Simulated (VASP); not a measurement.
# BaF2 (Fm-3m) in VASP: further runs, part 2 of 2

VASP 6.6.1. The steps go on from the part before.

### Step 3. Relaxation of cell and atoms, PBEsol, target pressure 10 GPa, at which the enthalpy is minimised

This run uses another cell than the first one, of 19.27 Å³/atom.

Contents of INCAR:

```
PREC = Accurate
ENCUT = 1350
EDIFF = 1E-7
ISMEAR = 0
SIGMA = 0.01
LREAL = F
LASPH = T
NELM = 120
ALGO = Normal
ISIF = 3
LWAVE = F
LCHARG = F
GGA = PS
IBRION = 2
NSW = 100
EDIFFG = -0.002
PSTRESS = 100.0
GGA_COMPAT = F
NELMIN = 4
```

Contents of KPOINTS:

```
Automatic mesh
0
Gamma
  6 6 6
```

Contents of POSCAR:

```
BaF2
1.0
    0.0000000000      3.0688948143      3.0688948143
    3.0688948143      0.0000000000      3.0688948143
    3.0688948143      3.0688948143      0.0000000000
Ba F
1 2
Direct
    0.0000000000      0.0000000000      0.0000000000
    0.2500000000      0.2500000000      0.2500000000
    0.7500000000      0.7500000000      0.7500000000
```

Potentials or basis: VASP PAW PBE potentials, release 64 (Ba_sv, F_h).

Run with:

```bash
$ cat potpaw_PBE.64/Ba_sv/POTCAR potpaw_PBE.64/F_h/POTCAR > POTCAR
$ mpirun -np 1 vasp_std > vasp.out
```

OUTCAR:

```text
PREC = Accurate
   ENCUT = 1350
   EDIFF = 1E-7
   ISMEAR = 0
   LREAL = F
   LASPH = T
   NELM = 120
   ISIF = 3
   GGA = PS
   IBRION = 2
   NSW = 100
   EDIFFG = -0.002
   PSTRESS = 100.0
   NELMIN = 4

 ion  position               nearest neighbor table
   1  0.000  0.000  0.000-   3 2.66   3 2.66   3 2.66   2 2.66   3 2.66   2 2.66   2 2.66   2 2.66

   2  0.250  0.250  0.250-   1 2.66   1 2.66   1 2.66   1 2.66
   3  0.750  0.750  0.750-   1 2.66   1 2.66   1 2.66   1 2.66

  LATTYP: Found a face centered cubic cell.
 ALAT       =     6.1377896286

  Lattice vectors:

 A1 = (   0.0000000000,   3.0688948143,   3.0688948143)
 A2 = (   3.0688948143,   0.0000000000,   3.0688948143)
 A3 = (   3.0688948143,   3.0688948143,   0.0000000000)

Analysis of symmetry for initial positions (statically):
=====================================================================
 Subroutine PRICEL returns:
 Original cell was already a primitive cell.

 Routine SETGRP: Setting up the symmetry group for a
 face centered cubic supercell.

 Subroutine GETGRP returns: Found 48 space group operations
 (whereof 48 operations were pure point group operations)
 out of a pool of 48 trial point group operations.

The static configuration has the point symmetry O_h .

Analysis of symmetry for dynamics (positions and initial velocities):
[... 133 lines left out ...]
   LEPSILON=     F    determine dielectric tensor
   LRPA    =     F    only Hartree local field effects (RPA)
 conjugate gradient relaxation of ions
 non-spin polarized calculation
 Gauss-broadening in eV      SIGMA  =   0.01
  energy-cutoff  :     1350.00
  volume of cell :       57.81
 maximum number of plane-waves:      6532
 NGX is ok and might be reduce to    54

--------------------------------------- Ionic step        1  -------------------------------------------

 number of electron      23.9999999 magnetization

 Free energy of the ion-electron system (eV)
  ---------------------------------------------------
  ext. energy  EPLUGINS =         0.00000000
  ---------------------------------------------------
  free energy    TOTEN  =       -17.64762632 eV

  energy without entropy =      -17.64762632  energy(sigma->0) =      -17.64762632

 E-fermi :  -1.7176     XC(G=0):  -9.0572

 val. band max:       -1.7840388582   @ k =  -0.1667   0.1667   0.0000
 cond. band min:       4.9905852865   @ k =   0.0000   0.0000   0.0000
 fundamental gap:      6.7746241447
 Fermi energy:        -1.7175796577

 k-point     1 :       0.0000    0.0000    0.0000
  band No.  band energies     occupation
      1     -24.7710      2.00000
      2     -20.6238      2.00000
      3     -20.5369      2.00000
      4      -9.5530      2.00000
      5      -9.5530      2.00000
      6      -9.5530      2.00000
[... 604 lines left out ...]
--------------------------------------- Ionic step        9  -------------------------------------------

 number of electron      24.0000001 magnetization

 Free energy of the ion-electron system (eV)
  ---------------------------------------------------
  ext. energy  EPLUGINS =         0.00000000
  ---------------------------------------------------
  free energy    TOTEN  =       -17.46667677 eV

  energy without entropy =      -17.46667677  energy(sigma->0) =      -17.46667677

 E-fermi :  -1.1852     XC(G=0):  -9.5586

 val. band max:       -1.2706989977   @ k =  -0.3333   0.1667   0.0000
 cond. band min:       5.9174591496   @ k =   0.0000   0.0000   0.0000
 fundamental gap:      7.1881581473
 Fermi energy:        -1.1852485026

 k-point     1 :       0.0000    0.0000    0.0000
  band No.  band energies     occupation
      1     -24.1503      2.00000
      2     -20.3122      2.00000
      3     -19.9858      2.00000
      4      -8.6902      2.00000
      5      -8.6902      2.00000
      6      -8.6902      2.00000
[... 327 lines left out ...]
  energy  without entropy=      -17.4666767656  energy(sigma->0) =      -17.46667677

  enthalpy is  TOTEN    =       -14.2072600747 eV   P V=        3.2594166909

 reached required accuracy - stopping structural energy minimisation
```

It took 11 min on 1 thread of AMD EPYC 7R13 (Zen 3), shared host; peak memory 0.45 GiB.

Results:

- Free energy: -17.4667 eV
- Relaxed volume: 17.41 Å³/atom
- Relaxed cell: a = 4.196 Å, b = 4.196 Å, c = 4.196 Å, α = 60.00°, β = 60.00°, γ = 60.00°
- Space group after relaxing (to 0.1 Å): Fm-3m (No. 225)
- Energy change on relaxing (the run minimises the enthalpy): +60.3 meV/atom
- Ionic steps: 9
- Pressure after relaxing: 10.0 GPa
- Band gap on the k mesh: 7.19 eV (least direct gap 7.34 eV)

Step by step:
```csv
step,energy change (eV),largest force (eV/Å),pressure (GPa),volume (Å³)
1,0.0000,0.0000,1.17,57.81
2,0.4168,0.0000,16.81,49.37
3,0.1793,0.0000,9.93,52.25
4,0.1861,0.0000,9.77,52.14
5,0.2882,0.0000,13.29,50.74
6,0.1931,0.0000,10.39,52.03
7,0.1742,0.0000,9.77,52.33
8,0.1804,0.0000,9.98,52.23
9,0.1809,0.0000,9.99,52.22
```

Final structure:
```
CELL_PARAMETERS angstrom
0.00000 2.96670 2.96670
2.96670 0.00000 2.96670
2.96670 2.96670 0.00000
ATOMIC_POSITIONS crystal
Ba 0.00000 0.00000 0.00000
F 0.25000 0.25000 0.25000
F 0.75000 0.75000 0.75000
```

Levels at points of the mesh, in eV from the valence-band top:
```
           k point  band 8  band 9  band 10  band 11  band 12  band 13  band 14  band 15  band 16
(0.00, 0.00, 0.00)   -1.99   -1.99    -0.15    -0.15    -0.15     7.19     9.56     9.56    12.42
(0.50, 0.00, 0.00)   -1.49   -0.85    -0.34    -0.14    -0.14     9.63     9.63     9.82    10.15
(0.50, 0.50, 0.00)   -0.57   -0.57    -0.28    -0.19    -0.19     7.37     9.58    11.44    12.99
```

Caveat: the cell is relaxed towards a set pressure, so the run minimises the enthalpy, not the energy; the PAW data sets were made with another functional, which shifts forces and pressure a little; spin-orbit coupling is left out, which moves the levels of the heavy elements.

### Step 4. Relaxation of cell and atoms, PBEsol, target pressure 1 GPa, at which the enthalpy is minimised

This run uses another cell than the first one, of 19.27 Å³/atom.

Contents of INCAR:

```
SYSTEM = BaF2
ALGO = Normal
EDIFF = 1E-7
EDIFFG = -0.002
ENCUT = 1350
GGA = PS
GGA_COMPAT = .False.
IBRION = 2
ISIF = 3
ISMEAR = 0
LASPH = .True.
LCHARG = .False.
LREAL = .False.
LWAVE = .False.
NELM = 120
NELMIN = 4
NSW = 100
PREC = Accurate
PSTRESS = 10.0
SIGMA = 0.01
```

Contents of KPOINTS:

```
k-points
0
Gamma
  6 6 6
  0 0 0
```

POSCAR is that of step 3.

Run with:

```bash
$ cat potpaw_PBE.64/Ba_sv/POTCAR potpaw_PBE.64/F_h/POTCAR > POTCAR
$ mpirun -np 1 vasp_std > vasp.out
```

Run time: 4.1 min. Hardware: 1 thread of AMD EPYC 7R43 (Zen 3), shared host; peak memory 0.42 GiB.

It converged, with:

- Free energy: -17.6487 eV
- Relaxed volume: 19.32 Å³/atom
- Relaxed cell: a = 4.344 Å, b = 4.344 Å, c = 4.344 Å, α = 60.00°, β = 60.00°, γ = 60.00°
- Space group after relaxing (to 0.1 Å): Fm-3m (No. 225)
- Energy change on relaxing (the run minimises the enthalpy): -0.3 meV/atom
- Ionic steps: 3
- Pressure after relaxing: 1.0 GPa
- Band gap on the k mesh: 6.76 eV (least direct gap 6.84 eV)

The path:
```
step  energy change (eV)  largest force (eV/Å)  pressure (GPa)  volume (Å³)
   1              0.0000                0.0000            1.17        57.81
   2             -0.0012                0.0000            0.97        57.98
   3             -0.0010                0.0000            0.99        57.96
```

Final structure:
```
CELL_PARAMETERS angstrom
0.00000 3.07155 3.07155
3.07155 0.00000 3.07155
3.07155 3.07155 0.00000
ATOMIC_POSITIONS crystal
Ba 0.00000 0.00000 0.00000
F 0.25000 0.25000 0.25000
F 0.75000 0.75000 0.75000
```

Levels at points of the mesh, in eV from the valence-band top:
```
           k point  band 8  band 9  band 10  band 11  band 12  band 13  band 14  band 15  band 16
(0.00, 0.00, 0.00)   -1.60   -1.60    -0.08    -0.08    -0.08     6.76     9.23     9.23    11.57
(0.50, 0.00, 0.00)   -1.17   -0.70    -0.34    -0.15    -0.15     9.19     9.25     9.25     9.81
(0.50, 0.50, 0.00)   -0.39   -0.39    -0.30    -0.30    -0.14     7.24     9.06    10.82    12.14
```

Caveat: the cell is relaxed towards a set pressure, so the run minimises the enthalpy, not the energy; the PAW data sets were made with another functional, which shifts forces and pressure a little; spin-orbit coupling is left out, which moves the levels of the heavy elements. A k mesh can miss the band edges.

### Step 5. Single point, PBEsol

This run uses another cell than the first one, of 19.27 Å³/atom.

Contents of INCAR:

```
SYSTEM = BaF2
  ALGO = Normal
  EDIFF = 1E-6
  ENCUT = 600
  GGA = PS
  GGA_COMPAT = .FALSE.
  ISIF = 2
  ISMEAR = -1
  LASPH = .TRUE.
  LCHARG = .FALSE.
  LREAL = .FALSE.
  LWAVE = .FALSE.
  NBANDS = 19
  NELM = 120
  PREC = Accurate
  SIGMA = 0.1
```

Contents of KPOINTS:

```
k-points
0
G
  12 12 12
  0 0 0
```

POSCAR is that of step 4.

Potentials or basis: VASP PAW PBE potentials, release 64 (Ba_sv, F).

Run with:

```bash
$ cat potpaw_PBE.64/Ba_sv/POTCAR potpaw_PBE.64/F/POTCAR > POTCAR
$ mpirun -np 1 vasp_std > vasp.out
```

OUTCAR:

```text
SYSTEM = BaF2
   EDIFF = 1E-6
   ENCUT = 600
   GGA = PS
   ISIF = 2
   ISMEAR = -1
   LASPH = .TRUE.
   LREAL = .FALSE.
   NELM = 120
   PREC = Accurate

 ion  position               nearest neighbor table
   1  0.000  0.000  0.000-   3 2.66   3 2.66   3 2.66   2 2.66   3 2.66   2 2.66   2 2.66   2 2.66

   2  0.250  0.250  0.250-   1 2.66   1 2.66   1 2.66   1 2.66
   3  0.750  0.750  0.750-   1 2.66   1 2.66   1 2.66   1 2.66

  LATTYP: Found a face centered cubic cell.
 ALAT       =     6.1377896286

  Lattice vectors:

[... 717 lines left out ...]

  FORCE on cell =-STRESS in cart. coord.  units (eV):
  Direction    XX          YY          ZZ          XY          YZ          ZX
  --------------------------------------------------------------------------------------
  -------------------------------------------------------------------------------------
  Total        0.4328162      0.4328162      0.4328162      0.0000000     -0.0000000      0.0000000
  in kB       11.9960451     11.9960451     11.9960451      0.0000000     -0.0000000      0.0000000
  external PRESSURE =      11.9960451 kB  Pullay stress =       0.0000000 kB

 VOLUME and BASIS-vectors are now :
 -----------------------------------------------------------------------------
  energy-cutoff  :      600.00
  volume of cell :       57.81
      direct lattice vectors                 reciprocal lattice vectors
     0.000000000  3.068894814  3.068894814    -0.162925102  0.162925102  0.162925102
     3.068894814  0.000000000  3.068894814     0.162925102 -0.162925102  0.162925102
     3.068894814  3.068894814  0.000000000     0.162925102  0.162925102 -0.162925102

 POSITION                                       TOTAL-FORCE (eV/Angst)
 -----------------------------------------------------------------------------------
      0.00000      0.00000      0.00000        -0.000000     -0.000000      0.000000
      1.53445      1.53445      1.53445         0.000000      0.000000      0.000000
      4.60334      4.60334      4.60334        -0.000000     -0.000000     -0.000000
 -----------------------------------------------------------------------------------
    total drift:                                0.000000      0.000000      0.000000

  FREE ENERGIE OF THE ION-ELECTRON SYSTEM (eV)
  ---------------------------------------------------
  free  energy   TOTEN  =       -17.6392263049 eV

  energy  without entropy=      -17.6392263048  energy(sigma->0) =      -17.63922630
```

stdout:

```text
POSCAR found type information on POSCAR BaF
 POSCAR found :  2 types and       3 ions
 scaLAPACK will be used
 -----------------------------------------------------------------------------
|                                                                             |
|                                                                             |
|     You enforced a specific xc type in the INCAR file but a different       |
|     I HOPE YOU KNOW WHAT YOU ARE DOING!                                     |
|                                                                             |
 -----------------------------------------------------------------------------

 LDA part: xc-table for (Slater+PW92), standard interpolation
 POSCAR, INCAR and KPOINTS ok, starting setup
 FFT: planning ... GRIDC
 FFT: planning ... GRID_SOFT
 FFT: planning ... GRID
 WAVECAR not read
 entering main loop
```

Run time: 29 s. Hardware: 1 thread of Intel Xeon 6975P-C (Granite Rapids), shared host; peak memory 0.25 GiB.

Results:

```
Free energy            : -17.6392 eV
Pressure               : 1.2 GPa
Band gap on the k mesh : 6.75 eV (least direct gap 6.85 eV)
```

Caveat: the PAW data sets were made with another functional, which shifts forces and pressure a little; spin-orbit coupling is left out, which moves the levels of the heavy elements. A k mesh can miss the band edges.

### Step 6. Relaxation of cell and atoms, PBEsol

This run uses another cell than the first one, of 19.86 Å³/atom.

Contents of INCAR:

```
SYSTEM = BaF2
PREC = Accurate ; ENCUT = 600
EDIFF = 1E-7 ; ISMEAR = -1
SIGMA = 0.1 ; LREAL = .False.
LASPH = .True. ; NELM = 120
ALGO = Normal ; ISIF = 3
LWAVE = .False. ; LCHARG = .False.
GGA = PS ; IBRION = 2
NSW = 100 ; EDIFFG = -0.002
GGA_COMPAT = .False. ; NELMIN = 4
```

Contents of KPOINTS:

```
regular mesh
0
Gamma
  12 12 12
  0 0 0
```

Contents of POSCAR:

```
BaF2
1.0
    0.0000000000      3.1000500000      3.1000500000
    3.1000500000      0.0000000000      3.1000500000
    3.1000500000      3.1000500000      0.0000000000
Ba F
1 2
Direct
    0.0000000000      0.0000000000      0.0000000000
    0.2500000000      0.2500000000      0.2500000000
    0.7500000000      0.7500000000      0.7500000000
```

Potentials or basis: VASP PAW PBE potentials, release 64 (Ba_sv, F).

Run with:

```bash
$ cat potpaw_PBE.64/Ba_sv/POTCAR potpaw_PBE.64/F/POTCAR > POTCAR
$ mpirun -np 1 vasp_std > vasp.out
```

OUTCAR:

```text
SYSTEM = BaF2
   PREC = Accurate
   ENCUT = 600
   EDIFF = 1E-7
   ISMEAR = -1
   LREAL = .False.
   LASPH = .True.
   NELM = 120
   ISIF = 3
   GGA = PS
   IBRION = 2
   NSW = 100
   EDIFFG = -0.002
   NELMIN = 4

 ion  position               nearest neighbor table
   1  0.000  0.000  0.000-   3 2.68   3 2.68   2 2.68   3 2.68   2 2.68   2 2.68   3 2.68   2 2.68

   2  0.250  0.250  0.250-   1 2.68   1 2.68   1 2.68   1 2.68
   3  0.750  0.750  0.750-   1 2.68   1 2.68   1 2.68   1 2.68

  LATTYP: Found a face centered cubic cell.
 ALAT       =     6.2001000000

  Lattice vectors:

 A1 = (   0.0000000000,   3.1000500000,   3.1000500000)
 A2 = (   3.1000500000,   0.0000000000,   3.1000500000)
 A3 = (   3.1000500000,   3.1000500000,   0.0000000000)

Analysis of symmetry for initial positions (statically):
[... 259 lines left out ...]
 E-fermi :   0.2951     XC(G=0):  -8.9682

 val. band max:       -2.1425951083   @ k =  -0.2500   0.2500   0.0000
 cond. band min:       4.5332257500   @ k =   0.0000   0.0000   0.0000
 fundamental gap:      6.6758208582
 Fermi energy:         0.2951125844

 k-point     1 :       0.0000    0.0000    0.0000
  band No.  band energies     occupation
      1     -25.1925      2.00000
      2     -20.9698      2.00000
      3     -20.9122      2.00000
      4     -10.0045      2.00000
      5     -10.0045      2.00000
      6     -10.0045      2.00000
[... 433 lines left out ...]
      3     -21.1010      2.00000
      4     -10.2264      2.00000
      5     -10.2196      2.00000
      6     -10.1370      2.00000
[... 8 lines left out ...]
     15       7.1899      0.00000
     16       8.2153      0.00000

 [... further k-points ...]

------------------------ aborting loop because EDIFF is reached ----------------------------------------

  FORCE on cell =-STRESS in cart. coord.  units (eV):
  Direction    XX          YY          ZZ          XY          YZ          ZX
  --------------------------------------------------------------------------------------
  -------------------------------------------------------------------------------------
  Total        0.0002633      0.0002633      0.0002633      0.0000000      0.0000000      0.0000000
  in kB        0.0071626      0.0071626      0.0071626      0.0000000      0.0000000      0.0000000
  external PRESSURE =       0.0071626 kB  Pullay stress =       0.0000000 kB
[... 18 lines left out ...]
  FREE ENERGIE OF THE ION-ELECTRON SYSTEM (eV)
  ---------------------------------------------------
  free  energy   TOTEN  =       -17.6463234760 eV

  energy  without entropy=      -17.6463234759  energy(sigma->0) =      -17.64632348

 reached required accuracy - stopping structural energy minimisation
```

CONTCAR:

```text
BaF2
   1.00000000000000
     0.0000000000000000    3.0879915053186653    3.0879915053186653
     3.0879915053186653    0.0000000000000000    3.0879915053186653
     3.0879915053186653    3.0879915053186653   -0.0000000000000000
  Ba              F
     1     2
Direct
     0.0000000000000000    0.0000000000000000    0.0000000000000000
     0.2500000000000000    0.2500000000000000    0.2500000000000000
     0.7500000000000000    0.7500000000000000    0.7500000000000000

  0.00000000E+00  0.00000000E+00  0.00000000E+00
  0.00000000E+00  0.00000000E+00  0.00000000E+00
  0.00000000E+00  0.00000000E+00  0.00000000E+00
```

Run time: 58 s. Hardware: 1 thread of Intel Xeon 6975P-C (Granite Rapids), shared host; peak memory 0.26 GiB.

What came out:

```
Free energy                           : -17.6463 eV
Relaxed volume                        : 19.63 Å³/atom
Relaxed cell                          : a = 4.367 Å, b = 4.367 Å, c = 4.367 Å, α = 60.00°, β = 60.00°, γ = 60.00°
Space group after relaxing (to 0.1 Å) : Fm-3m (No. 225)
Energy gained by relaxing             : 0.5 meV/atom
Ionic steps                           : 3
Pressure after relaxing               : 0.0 GPa
Band gap on the k mesh                : 6.68 eV (least direct gap 6.76 eV)
```

The path:
| step | energy change (eV) | largest force (eV/Å) | pressure (GPa) | volume (Å³) |
| --- | --- | --- | --- | --- |
| 1 | 0.0000 | 0.0000 | -0.69 | 59.58 |
| 2 | -0.0015 | 0.0000 | 0.04 | 58.85 |
| 3 | -0.0015 | 0.0000 | 0.00 | 58.89 |

Final structure:
```
Ba F
1.0
     0.00000    3.08799    3.08799
     3.08799    0.00000    3.08799
     3.08799    3.08799    0.00000
Ba F
1 2
Cartesian
  0.0000 0.0000 0.0000
  1.5440 1.5440 1.5440
  4.6320 4.6320 4.6320
```

Caveat: the PAW data sets were made with another functional, which shifts forces and pressure a little; spin-orbit coupling is left out, which moves the levels of the heavy elements. A k mesh can miss the band edges.

### Step 7. Overview

```tsv
task	potentials or basis	cell	k mesh	cutoff (eV)	smearing	gap on the mesh (eV)	pressure (GPa)
single point	VASP PAW PBE potentials, release 64 (Ba_sv, F_h)	a = 4.297 Å, angles 60.0°, 3 atoms	6 × 6 × 6	1350	gaussian 0.01 eV	6.90	3.3
relaxation of cell and atoms	VASP PAW PBE potentials, release 64 (Ba_sv, F_h)	relaxed to 10 GPa from a = 4.340 Å, angles 60.0°, 3 atoms	6 × 6 × 6	1350	gaussian 0.01 eV	7.19	10.0
relaxation of cell and atoms	VASP PAW PBE potentials, release 64 (Ba_sv, F_h)	relaxed to 1 GPa from a = 4.340 Å, angles 60.0°, 3 atoms	6 × 6 × 6	1350	gaussian 0.01 eV	6.76	1.0
single point	VASP PAW PBE potentials, release 64 (Ba_sv, F)	a = 4.340 Å, angles 60.0°, 3 atoms	12 × 12 × 12	600	fermi-dirac 0.1 eV	6.75	1.2
relaxation of cell and atoms	VASP PAW PBE potentials, release 64 (Ba_sv, F)	relaxed from a = 4.384 Å, angles 60.0°, 3 atoms	12 × 12 × 12	600	fermi-dirac 0.1 eV	6.68	0.0
```

Alike in all rows: level PBEsol; no spin polarisation.

Caveats: the PAW data sets were made with another functional, which shifts forces and pressure a little; spin-orbit coupling is left out, which moves the levels of the heavy elements; the cell is relaxed towards a set pressure, so the run minimises the enthalpy, not the energy (at least some runs); the cell stands under pressure (at least some runs).

Absolute energies hang on the potentials; compare differences alone.
